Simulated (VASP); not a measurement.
# Sc12H (a cell with a defect) in VASP: single point with PBE+D3(BJ)

Aim: the single point of Sc12H (a cell with a defect) with PBE+D3(BJ).

All numbers are computed with VASP 6.6.1; they aren't measurements. Logs are shortened: lines on timing, memory, paths and dates and some standing lists are left out, and cuts for length are marked.

### 1 The cell of the first run

The cell holds a defect, 13 atoms: a = 6.620 Å, b = 9.930 Å, c = 5.276 Å, α = 90.00°, β = 90.00°, γ = 120.00°.

### 2 Single point, PBE+D3(BJ)

Input file INCAR:

```
SYSTEM = Sc12H
ALGO     = Normal         ! electronic algorithm
EDIFF    = 1E-6           ! SCF threshold, eV
ENCUT    = 520            ! plane-wave cutoff, eV
GGA      = PE             ! functional
ISIF     = 2              ! what is computed and relaxed
ISMEAR   = 0              ! smearing method
IVDW     = 12             ! dispersion correction
LASPH    = .TRUE.         ! aspherical terms in the spheres
LCHARG   = .FALSE.        ! write CHGCAR
LREAL    = .FALSE.        ! projectors in reciprocal space
LWAVE    = .FALSE.        ! write WAVECAR
NBANDS   = 78             ! bands
NELM     = 80             ! most SCF steps
PREC     = Accurate       ! precision mode
SIGMA    = 0.15           ! smearing width, eV
```

Input file KPOINTS:

```
k-points
0
G
  3 2 3
  0 0 0
```

Input file POSCAR:

```
Sc12H
1.0
    6.6200000000      0.0000000000      0.0000000000
   -4.9650000000      8.5996320000      0.0000000000
    0.0000000000      0.0000000000      5.2761400000
Sc H
12 1
Direct
    0.0013699355     -0.0011170245     -0.0007695019
    0.1638718019      0.2198862696      0.4991882323
    0.0034021781      0.3348816554     -0.0008032387
    0.1684984452      0.5528202835      0.4992744696
   -0.0011215837      0.6666773648     -0.0006343653
    0.1727695708      0.8954305254      0.4992608233
    0.5010637553     -0.0004757180     -0.0007715868
    0.6699466817      0.2229466331      0.4991863370
    0.5012738586      0.3328469172     -0.0008172641
    0.6577019445      0.5517659360      0.4992528629
    0.4982594570      0.6648214714     -0.0007509278
    0.6675496346      0.8886422117      0.4992369422
   -0.0005911026      0.6681262640      0.4991296668
```

Potentials or basis: VASP PAW PBE potentials, release 64 (Sc_sv, H).

Run with:

```sh
$ cat potpaw_PBE.64/Sc_sv/POTCAR potpaw_PBE.64/H/POTCAR > POTCAR
$ mpirun -np 1 vasp_std > vasp.out
```

OUTCAR:

```text
SYSTEM = Sc12H
   EDIFF = 1E-6
   ENCUT = 520
   GGA = PE
   ISIF = 2
   ISMEAR = 0
   IVDW = 12
   LASPH = .TRUE.
   LREAL = .FALSE.
   NELM = 80
   PREC = Accurate
 IVDW          = 12

 ion  position               nearest neighbor table
   1  0.001  0.999  0.999-   6 3.24   6 3.24   2 3.25   2 3.25  12 3.26  12 3.26   5 3.29   7 3.30
                             9 3.31   7 3.32  11 3.32   3 3.33
   2  0.164  0.220  0.499-   1 3.25   1 3.25   6 3.25   3 3.26   3 3.26   9 3.27   9 3.27  10 3.28
                             8 3.29  12 3.29   4 3.29   8 3.34
   3  0.003  0.335  0.999-   4 3.24   4 3.24   2 3.26   2 3.26   8 3.26   8 3.26  11 3.28   9 3.31
                             5 3.31   9 3.31   7 3.33   1 3.33
   4  0.168  0.553  0.499-  13 1.96   3 3.24   3 3.24  10 3.24  11 3.25  11 3.25   5 3.28   5 3.28
                             8 3.29   2 3.29  12 3.32  10 3.38   6 3.39
   5  0.999  0.667  0.999-   4 3.28   4 3.28  10 3.28  10 3.28   6 3.29   1 3.29   6 3.29   9 3.30
                            11 3.30   3 3.31   7 3.31  11 3.32
   6  0.173  0.895  0.499-  13 1.95   1 3.24   1 3.24   7 3.24   7 3.24   2 3.25   8 3.27   5 3.29
                             5 3.29  12 3.31  12 3.31   4 3.39  10 3.41
   7  0.501  1.000  0.999-   6 3.24   6 3.24  12 3.26  12 3.26   8 3.26   8 3.26   1 3.30   9 3.31
                            11 3.31   5 3.31   1 3.32   3 3.33
   8  0.670  0.223  0.499-   3 3.26   3 3.26   9 3.26   9 3.26   7 3.26   7 3.26   6 3.27   2 3.29
                             4 3.29  10 3.31  12 3.31   2 3.34
   9  0.501  0.333  0.999-  10 3.24  10 3.24   8 3.26   8 3.26   2 3.27   2 3.27   5 3.30   3 3.31
                            11 3.31   7 3.31   1 3.31   3 3.31
  10  0.658  0.552  0.499-  13 1.96   9 3.24   9 3.24  11 3.24  11 3.24   4 3.24   2 3.28   5 3.28
                             5 3.28   8 3.31  12 3.31   4 3.38   6 3.41
  11  0.498  0.665  0.999-  10 3.24  10 3.24   4 3.25   4 3.25  12 3.27  12 3.27   3 3.28   5 3.30
                             9 3.31   7 3.31   5 3.32   1 3.32
  12  0.668  0.889  0.499-   7 3.26   7 3.26   1 3.26   1 3.26  11 3.27  11 3.27   2 3.29   6 3.31
                             6 3.31   8 3.31  10 3.31   4 3.32
  13  0.999  0.668  0.499-   6 1.95  10 1.96   4 1.96

  LATTYP: Found a simple monoclinic cell.
 ALAT       =     6.6200000000
 B/A-ratio  =     0.7970000000
 C/A-ratio  =     1.3228756170
 COS(beta)  =    -0.1889822420

  Lattice vectors:

 A1 = (   6.6200000000,   0.0000000000,   0.0000000000)
 A2 = (   0.0000000000,   0.0000000000,   5.2761400000)
 A3 = (  -1.6550000000,  -8.5996320000,   0.0000000000)

Analysis of symmetry for initial positions (statically):
=====================================================================
 Subroutine PRICEL returns:
 Original cell was already a primitive cell.

[... 166 lines left out ...]
     AMIX     =   0.40;   BMIX     =  1.00
     AMIX_MAG =   1.60;   BMIX_MAG =  1.00
  volume/ion in A,a.u.               =      23.11       155.92
  Fermi-wavevector in a.u.,A,eV,Ry     =   1.247788  2.357977 21.183915  1.556974
  Thomas-Fermi vector in A             =   2.381904
   LORBIT       =      0    0 simple, 1 ext, 2 COOP (PROOUT), +10 PAW based schemes
   GGA     = PE    functional components
   LHFCALC =     F    Hartree Fock is set to
   AEXX    =    0.0000 exact exchange contribution
   IVDW    =    12    specifies the selected vdW correction
   LEPSILON=     F    determine dielectric tensor
   LRPA    =     F    only Hartree local field effects (RPA)
 non-spin polarized calculation
 Gauss-broadening in eV      SIGMA  =   0.15
  energy-cutoff  :      520.00
  volume of cell :      300.37
 maximum number of plane-waves:      8103
 NGX is ok and might be reduce to    50

 number of electron     133.0000007 magnetization

 Free energy of the ion-electron system (eV)
  ---------------------------------------------------
  ext. energy  EPLUGINS =         0.00000000
  ---------------------------------------------------
  free energy    TOTEN  =       -79.28406127 eV

  energy without entropy =      -78.97621095  energy(sigma->0) =      -79.13013611

 E-fermi :   3.6283     XC(G=0):  -9.8572

 val. band max:        3.6120932505   @ k =   0.3333   0.0000   0.3333
 cond. band min:       3.6368783990   @ k =   0.0000   0.0000   0.0000
 fundamental gap:      0.0247851484
 Fermi energy:         3.6283398503

 k-point     1 :       0.0000    0.0000    0.0000
  band No.  band energies     occupation
      1     -45.9772      2.00000
      2     -45.8038      2.00000
      3     -45.7773      2.00000
      4     -45.7632      2.00000
      5     -45.7552      2.00000
      6     -45.7520      2.00000
[... 799 lines left out ...]
     77       4.5723      0.00000
     78       4.6265      0.00000

------------------------ aborting loop because EDIFF is reached ----------------------------------------

 Edisp (eV)   -4.71065

 E8    (eV) :    -2.2639

  FORCE on cell =-STRESS in cart. coord.  units (eV):
  Direction    XX          YY          ZZ          XY          YZ          ZX
  --------------------------------------------------------------------------------------
  -------------------------------------------------------------------------------------
  Total      -4.03604    -3.95302    -7.93463    -0.03530    -0.00064     0.00012
  in kB     -21.52839   -21.08560   -42.32367    -0.18831    -0.00342     0.00064
  external pressure =      -28.31 kB  Pullay stress =        0.00 kB

 VOLUME and BASIS-vectors are now :
 -----------------------------------------------------------------------------
  energy-cutoff  :      520.00
  volume of cell :      300.37
      direct lattice vectors                 reciprocal lattice vectors
     6.620000000  0.000000000  0.000000000     0.151057402  0.087213034  0.000000000
    -4.965000000  8.599632000  0.000000000     0.000000000  0.116284046  0.000000000
     0.000000000  0.000000000  5.276140000     0.000000000  0.000000000  0.189532499

 POSITION                                       TOTAL-FORCE (eV/Angst)
 -----------------------------------------------------------------------------------
     -4.95039      8.59003      5.27208        -0.012164     -0.008778      0.000069
     -0.00690      1.89094      2.63379         0.007099     -0.005981      0.000269
     -1.64017      2.87986      5.27190        -0.015838     -0.011767      0.000459
     -1.62929      4.75405      2.63424         0.004072     -0.001442     -0.000138
      3.30252      5.73318      5.27279         0.025640     -0.005114     -0.000249
     -3.30208      7.70037      2.63417         0.002263      0.032957      0.000159
     -1.64560      8.59554      5.27207        -0.017656      0.008008      0.000131
      3.32812      1.91726      2.63378        -0.011789     -0.006766      0.000309
      1.66585      2.86236      5.27183        -0.021743      0.015595      0.000588
      1.61447      4.74498      2.63413         0.023412      0.004772      0.000210
     -0.00236      5.71722      5.27218         0.011427      0.008329      0.000134
      0.00707      7.64200      2.63404        -0.006652     -0.003120     -0.000076
      3.29884      5.74564      2.63348         0.011931     -0.026695     -0.001865
 -----------------------------------------------------------------------------------
    total drift:                                0.000296     -0.000537      0.000423

  FREE ENERGIE OF THE ION-ELECTRON SYSTEM (eV)
  ---------------------------------------------------
  free  energy   TOTEN  =       -83.9947086395 eV

  energy  without entropy=      -83.6868583189  energy(sigma->0) =      -83.84078348
```

OSZICAR:

```text
N       E                     dE             d eps       ncg     rms          rms(c)
DAV:   1     0.311839720828E+04    0.31184E+04   -0.56641E+04  1568   0.180E+03
DAV:   2     0.182652714456E+03   -0.29357E+04   -0.29120E+04  2280   0.867E+02
DAV:   3    -0.706210821816E+02   -0.25327E+03   -0.24636E+03  2536   0.361E+02
DAV:   4    -0.875978620671E+02   -0.16977E+02   -0.15949E+02  2552   0.696E+01
[... 10 lines left out ...]
DAV:  15    -0.792840697190E+02    0.19221E-05   -0.17814E-04  2232   0.101E-01    0.193E-02
DAV:  16    -0.792840656711E+02    0.40478E-05   -0.53215E-05  2136   0.599E-02    0.682E-03
DAV:  17    -0.792840634279E+02    0.22432E-05   -0.10432E-05  1800   0.246E-02    0.459E-03
DAV:  18    -0.792840619001E+02    0.15278E-05   -0.20803E-06  1200   0.166E-02    0.240E-03
DAV:  19    -0.792840612713E+02    0.62880E-06   -0.22333E-06  1360   0.102E-02
   1 F= -.83994709E+02 E0= -.83840783E+02  d E =-.307850E+00
```

Run time: 11 min. Hardware: 1 thread of Intel Xeon 8481C, shared host; peak memory 0.48 GiB.

Results:

* Free energy: -83.9947 eV
* Pressure: -2.8 GPa
* Largest force: 0.033 eV/Å
* Band gap on the k mesh: zero (an odd number of electrons rules out a gap without spin polarisation)
* Dispersion energy per atom: -0.362 eV

Forces on the atoms (eV/Å):
```
Sc  -0.012 -0.009  0.000
Sc   0.007 -0.006  0.000
Sc  -0.016 -0.012  0.000
Sc   0.004 -0.001  0.000
Sc   0.026 -0.005  0.000
Sc   0.002  0.033  0.000
Sc  -0.018  0.008  0.000
Sc  -0.012 -0.007  0.000
Sc  -0.022  0.016  0.001
Sc   0.023  0.005  0.000
Sc   0.011  0.008  0.000
Sc  -0.007 -0.003  0.000
H    0.012 -0.027 -0.002
```

Levels at points of the mesh, in eV from the Fermi level:
```
           k point  band 64  band 65  band 66  band 67  band 68  band 69
(0.00, 0.00, 0.00)    -0.52    -0.47    -0.42    -0.28    -0.27     0.01
(0.00, 0.50, 0.00)    -0.53    -0.49    -0.28    -0.28    -0.27    -0.02
```

Caveat: the k points lie up to 0.40 Å⁻¹ apart, too coarse for converged energies and pressures of a metal.

The gap in the log of VASP goes by the Fermi energy; the results here count the filled bands.